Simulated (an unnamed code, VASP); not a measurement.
PbS: VASP beside the unnamed code

```xyz
4
Lattice="2.9547 -2.9689 0.2886 2.9547 2.9689 0.2886 -0.5836 0.0000 5.9262" Properties=species:S:1:pos:R:3 pbc="T T T"
Pb    3.9942    0.0000    4.8775
Pb    1.3315    0.0000    1.6258
S     1.0401    0.0000    4.5891
S     4.2857    0.0000    1.9142
```

Alike in both runs: task single point; functional HSE06; k mesh 4 × 4 × 2; occupations fermi-dirac, width 0.05 eV; no spin polarisation.

|  | VASP | unnamed code |
| --- | --- | --- |
| version | VASP 6.6.1 | unnamed code |
| potentials or method | VASP PAW PBE potentials, release 64 (Pb_d, S) | plane waves |
| plane-wave cutoff (eV) | 520 | 420 |
| valence electrons in the cell | 40 | 40 |

```tsv
	VASP	unnamed code	unnamed code less VASP
pressure (GPa)	1.7	1.9	+0.12
traceless stress, the component that is largest in VASP (GPa)	3.24	3.28	+0.040
```

The unnamed code's warnings: stress exchange threshold loose, stress scf threshold loose.

The k mesh is coarse, so the values compare programs but aren't converged. Spin-orbit coupling is off throughout.

Run times:

|  | VASP | unnamed code |
| --- | --- | --- |
| wall time | not given | 30 s |
| run on | 1 core | 4 threads |
| processor | AMD EPYC 7R13 (Zen 3) | Arm Neoverse N1 |
| launch command | `mpirun -np 1 vasp_std > vasp.out` | `dft run input.yaml --threads 4 --pin off --max-ram 3686MiB --backend cpu --events-out ev --progress --plain --runs-dir out` |

Each run was timed once on a shared host, so it is rough. A time includes anything else that the run computed. The unnamed code was a development build.
